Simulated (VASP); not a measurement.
# GaF (P4/mmm) in VASP: further runs

GaF is run at these levels: r2SCAN50, HF; tasks: single point.

Program: VASP 6.6.1. These are calculated values, not measurements. Logs are shortened: lines on timing, memory, paths and dates and some standing lists are left out, and cuts for length are marked.

## 1. The cell of the first run

It takes space group P4/mmm (No. 123, tetragonal). Conventional cell: a = 2.888 Å, b = 2.888 Å, c = 3.916 Å, α = 90.00°, β = 90.00°, γ = 90.00°. Ga (site symmetry 4/mmm) has 8 F at 2.83 Å and 4 Ga at 2.89 Å within 3.7 Å. Within 3.7 Å of F (site symmetry 4/mmm) lie 8 Ga at 2.83 Å and 4 F at 2.89 Å.

## 2. Single point, r2SCAN50

Contents of POSCAR:

```
GaF
1.0
    2.8876551000      0.0000000000      0.0000000000
    0.0000000000      2.8876551000      0.0000000000
    0.0000000000      0.0000000000      3.9161309000
Ga F
1 1
Direct
    0.0000000000      0.0000000000      0.0000000000
    0.5000000000      0.5000000000      0.5000000000
```

Contents of INCAR.step1:

```
SYSTEM = GaF
PREC = Accurate
ENCUT = 580
EDIFF = 1E-5
ISMEAR = -1
SIGMA = 0.05
LREAL = .FALSE.
LASPH = .TRUE.
NELM = 120
ALGO = Normal
ISIF = 2
LWAVE = .TRUE.
GGA = PE
NBANDS = 17
GGA_COMPAT = .FALSE.
```

Contents of INCAR.step2:

```
SYSTEM = GaF
PREC = Accurate
ENCUT = 580
EDIFF = 1E-6
ISMEAR = -1
SIGMA = 0.05
LREAL = .FALSE.
LASPH = .TRUE.
NELM = 120
ALGO = Normal
ISIF = 2
LWAVE = .FALSE.
LCHARG = .TRUE.
METAGGA = R2SCAN
LHFCALC = .TRUE.
AEXX = 0.5
LMIXTAU = .TRUE.
PRECFOCK = Normal
LELF = .TRUE.
LVHAR = .TRUE.
ISTART = 1
NBANDS = 17
GGA_COMPAT = .FALSE.
```

Contents of KPOINTS:

```
regular mesh
0
G
  5 5 4
  0 0 0
```

Potentials or basis: VASP PAW PBE potentials, release 64 (Ga_d, F).

On the command line:

```sh
cat potpaw_PBE.64/Ga_d/POTCAR potpaw_PBE.64/F/POTCAR > POTCAR
cp INCAR.step1 INCAR
mpirun -np 1 vasp_std > vasp.out
cp INCAR.step2 INCAR
mpirun -np 1 vasp_std > vasp.out
```

OUTCAR:

```text
SYSTEM = GaF
   PREC = Accurate
   ENCUT = 580
   EDIFF = 1E-6
   ISMEAR = -1
   LREAL = .FALSE.
   LASPH = .TRUE.
   NELM = 120
   ISIF = 2
   METAGGA = R2SCAN
   LHFCALC = .TRUE.
   AEXX = 0.5
   PRECFOCK = Normal
   ISTART = 1

 ion  position               nearest neighbor table
   1  0.000  0.000  0.000-
   2  0.500  0.500  0.500-

  LATTYP: Found a simple tetragonal cell.
 ALAT       =     2.8876551000
 C/A-ratio  =     1.3561629642

  Lattice vectors:

 A1 = (   2.8876551000,   0.0000000000,   0.0000000000)
 A2 = (   0.0000000000,   2.8876551000,   0.0000000000)
 A3 = (   0.0000000000,   0.0000000000,   3.9161309000)

Analysis of symmetry for initial positions (statically):
=====================================================================
 Subroutine PRICEL returns:
 Original cell was already a primitive cell.

 Routine SETGRP: Setting up the symmetry group for a
 simple tetragonal supercell.

 Subroutine GETGRP returns: Found 16 space group operations
 (whereof 16 operations were pure point group operations)
 out of a pool of 16 trial point group operations.

The static configuration has the point symmetry D_4h.

Analysis of symmetry for dynamics (positions and initial velocities):
=====================================================================
 Subroutine PRICEL returns:
 Original cell was already a primitive cell.

 Routine SETGRP: Setting up the symmetry group for a
 simple tetragonal supercell.

 Subroutine GETGRP returns: Found 16 space group operations
 (whereof 16 operations were pure point group operations)
 out of a pool of 16 trial point group operations.

The dynamic configuration has the point symmetry D_4h.

 Subroutine INISYM returns: Found 16 space group operations
 (whereof 16 operations are pure point group operations),
 and found     1 'primitive' translations

----------------------------------------------------------------------------------------

                                     Primitive cell

  volume of cell :      32.6549

  direct lattice vectors                    reciprocal lattice vectors
     2.887655100  0.000000000  0.000000000     0.346301745  0.000000000  0.000000000
     0.000000000  2.887655100  0.000000000     0.000000000  0.346301745  0.000000000
     0.000000000  0.000000000  3.916130900     0.000000000  0.000000000  0.255354079

  length of vectors
[... 79 lines left out ...]
   IBRION =     -1    ionic relax: 0-MD 1-quasi-New 2-CG
   NFREE  =      0    steps in history (QN), initial steepest desc. (CG)
   ISIF   =      2    stress and relaxation
   ISYM   =      3    0-nonsym 1-usesym 2-fastsym
   POTIM  = 0.5000    time-step for ionic-motion
   TEBEG  =    0.0;   TEEND  =   0.0 temperature during run
   PSTRESS=    0.0 pullay stress
   NELECT =      20.0000    total number of electrons
   NUPDOWN=      -1.0000    fix difference up-down
   EMIN   =  10.00;   EMAX   =-10.00  energy-range for DOS
   EFERMI =   0.00;   METHOD = LEGACY
   ISMEAR =    -1;   SIGMA  =   0.05  broadening in eV -4-tet -1-fermi 0-gaus
   EFERMI_NEDOS =   21; number of points for ismear=-14 and -15
   IALGO  =     38    algorithm
   IMIX   =      1    mixing-type and parameters
     AMIX     =   0.40;   BMIX     =  1.00
     AMIX_MAG =   1.60;   BMIX_MAG =  1.00
  volume/ion in A,a.u.               =      16.33       110.18
  Fermi-wavevector in a.u.,A,eV,Ry     =   1.390280  2.627248 26.298401  1.932878
  Thomas-Fermi vector in A             =   2.514230
   LORBIT       =      0    0 simple, 1 ext, 2 COOP (PROOUT), +10 PAW based schemes
   METAGGA = R2SCAN    functional components
   LHFCALC =     T    Hartree Fock is set to
   PRECFOCK=normal    Normal, Fast or Accurate (Low or Medium for compatibility)
   ENCUT4O =  -1.0   cutoff for four orbital integrals eV
   NKREDX  =     1    reduce k-point grid by
   NKREDY  =     1    reduce k-point grid by
   NKREDZ  =     1    reduce k-point grid by
   AEXX    =    0.5000 exact exchange contribution
   HFSCREEN=    0.0000 screening length (either q_TF or 0.3 A-1)
   HFSCREENC=   0.0000 screening length for correlation (either q_TF or 0.3 A-1)
   ENCUTFOCK=  -1.0 apply spherical cutoff to Coloumb kernel
   IVDW    =     0    specifies the selected vdW correction
   LEPSILON=     F    determine dielectric tensor
   LRPA    =     F    only Hartree local field effects (RPA)
 non-spin polarized calculation
  energy-cutoff  :      580.00
  volume of cell :       32.65
 maximum number of plane-waves:      1049
 NGX is ok and might be reduce to    24
  NGX = 18; NGY = 18; NGZ = 24

 number of electron      19.9999993 magnetization

 Free energy of the ion-electron system (eV)
  ---------------------------------------------------
  ext. energy  EPLUGINS =         0.00000000
  ---------------------------------------------------
  free energy    TOTEN  =       -17.47761926 eV

  energy without entropy =      -17.47761926  energy(sigma->0) =      -17.47761926

 E-fermi :   0.7395     XC(G=0):  -5.9133

 val. band max:       -0.3278981941   @ k =   0.4000   0.4000   0.0000
 cond. band min:       3.6145575675   @ k =   0.4000   0.0000   0.0000
 fundamental gap:      3.9424557617
 Fermi energy:         0.7395413181

 k-point     1 :       0.0000    0.0000    0.0000
  band No.  band energies     occupation
      1     -26.8131      2.00000
      2     -19.9542      2.00000
      3     -19.8285      2.00000
      4     -19.6867      2.00000
      5     -19.6867      2.00000
      6     -19.6529      2.00000
[... 337 lines left out ...]
      4     -19.7677      2.00000
      5     -19.6702      2.00000
      6     -19.5946      2.00000
[... 9 lines left out ...]
     16      18.0858      0.00000
     17      23.8723      0.00000

------------------------ aborting loop because EDIFF is reached ----------------------------------------

  FORCE on cell =-STRESS in cart. coord.  units (eV):
  Direction    XX          YY          ZZ          XY          YZ          ZX
  --------------------------------------------------------------------------------------
  -------------------------------------------------------------------------------------
  Total       -0.2219668     -0.2219668     -3.5883030      0.0000000      0.0000000      0.0000000
  in kB      -10.8905760    -10.8905760   -176.0564129      0.0000000      0.0000000      0.0000000
  external PRESSURE =     -65.9458550 kB  Pullay stress =       0.0000000 kB

 VOLUME and BASIS-vectors are now :
 -----------------------------------------------------------------------------
  energy-cutoff  :      580.00
  volume of cell :       32.65
      direct lattice vectors                 reciprocal lattice vectors
     2.887655100  0.000000000  0.000000000     0.346301745  0.000000000  0.000000000
     0.000000000  2.887655100  0.000000000     0.000000000  0.346301745  0.000000000
     0.000000000  0.000000000  3.916130900     0.000000000  0.000000000  0.255354079

 POSITION                                       TOTAL-FORCE (eV/Angst)
 -----------------------------------------------------------------------------------
      0.00000      0.00000      0.00000         0.000000      0.000000      0.000000
      1.44383      1.44383      1.95807         0.000000      0.000000      0.000000
 -----------------------------------------------------------------------------------
    total drift:                                0.000000      0.000000     -0.000000

  FREE ENERGIE OF THE ION-ELECTRON SYSTEM (eV)
  ---------------------------------------------------
  free  energy   TOTEN  =       -17.4776192645 eV

  energy  without entropy=      -17.4776192644  energy(sigma->0) =      -17.47761926
```

OUTCAR.step1:

```text
SYSTEM = GaF
   PREC = Accurate
   ENCUT = 580
   EDIFF = 1E-5
   ISMEAR = -1
   LREAL = .FALSE.
[... 574 lines left out ...]
      0.00000      0.00000      0.00000         0.000000      0.000000      0.000000
      1.44383      1.44383      1.95807         0.000000      0.000000      0.000000
 -----------------------------------------------------------------------------------
    total drift:                                0.000000      0.000000     -0.000000

  FREE ENERGIE OF THE ION-ELECTRON SYSTEM (eV)
  ---------------------------------------------------
  free  energy   TOTEN  =        -7.1992752805 eV

  energy  without entropy=       -7.1992752370  energy(sigma->0) =       -7.19927526
```

Run time: 37 min. Hardware: 1 thread of Oxide Virtual Turin-like, shared host; peak memory 0.14 GiB.

What came out:

- Free energy: -17.4776 eV
- Pressure: -6.6 GPa
- Band gap on the k mesh: 3.94 eV (least direct gap 5.66 eV)

Caveat: the k points lie up to 0.44 Å⁻¹ apart; the PAW data sets were made with another functional, which shifts forces and pressure a little. A k mesh can miss the band edges.

## 3. Single point, HF

POSCAR is that of step 2.

Contents of INCAR.step1:

```
SYSTEM = GaF
PREC     = Accurate       ! precision mode
ENCUT    = 520            ! plane-wave cutoff, eV
EDIFF    = 1E-5           ! SCF threshold, eV
ISMEAR   = -1             ! smearing method
SIGMA    = 0.05           ! smearing width, eV
LREAL    = .False.        ! projectors in reciprocal space
LASPH    = .True.         ! aspherical terms in the spheres
NELM     = 120            ! most SCF steps
ALGO     = Normal         ! electronic algorithm
ISIF     = 2              ! what is computed and relaxed
LWAVE    = .True.         ! write WAVECAR
LCHARG   = .False.        ! write CHGCAR
NBANDS   = 17             ! bands
GGA      = PE             ! functional
GGA_COMPAT= .False.
```

Contents of INCAR.step2:

```
SYSTEM = GaF
PREC     = Accurate       ! precision mode
ENCUT    = 520            ! plane-wave cutoff, eV
EDIFF    = 1E-6           ! SCF threshold, eV
ISMEAR   = -1             ! smearing method
SIGMA    = 0.05           ! smearing width, eV
LREAL    = .False.        ! projectors in reciprocal space
LASPH    = .True.         ! aspherical terms in the spheres
NELM     = 120            ! most SCF steps
ALGO     = Normal         ! electronic algorithm
ISIF     = 2              ! what is computed and relaxed
LWAVE    = .False.        ! write WAVECAR
LCHARG   = .False.        ! write CHGCAR
GGA      = PE             ! functional
LHFCALC  = .True.         ! exact exchange
AEXX     = 1.0            ! exact-exchange fraction
ALDAC    = 0.0          
AGGAC    = 0.0          
PRECFOCK = Normal       
NBANDS   = 17             ! bands
ISTART   = 1            
GGA_COMPAT= .False.
```

Contents of KPOINTS:

```
regular mesh
0
Gamma
  5 5 4
  0 0 0
```

Potentials or basis: VASP PAW PBE potentials, release 64 (Ga_d, F).

On the command line:

```sh
cat potpaw_PBE.64/Ga_d/POTCAR potpaw_PBE.64/F/POTCAR > POTCAR
cp INCAR.step1 INCAR
mpirun -np 1 vasp_std > vasp.out
cp INCAR.step2 INCAR
mpirun -np 1 vasp_std > vasp.out
```

It took 35 min on 1 thread of Oxide Virtual Turin-like, shared host; peak memory 0.13 GiB.

It converged, with:

```
Free energy            : -16.1979 eV
Pressure               : 1.6 GPa
Band gap on the k mesh : 6.58 eV (least direct gap 8.38 eV)
```

Stress tensor (GPa, compression positive):
```
  8.07   0.00   0.00
  0.00   8.07   0.00
  0.00   0.00 -11.23
```

Levels at points of the mesh, in eV from the valence-band top:
| k point | band 7 | band 8 | band 9 | band 10 | band 11 | band 12 | band 13 | band 14 |
| --- | --- | --- | --- | --- | --- | --- | --- | --- |
| (0.00, 0.00, 0.00) | -8.71 | -7.62 | -6.13 | -6.13 | 13.20 | 16.46 | 18.79 | 18.79 |
| (0.00, 0.00, 0.50) | -11.20 | -6.05 | -6.05 | -3.34 | 8.33 | 18.30 | 18.30 | 21.30 |

Caveat: the k points lie up to 0.44 Å⁻¹ apart; the PAW data sets were made with another functional, which shifts forces and pressure a little. A k mesh can miss the band edges.
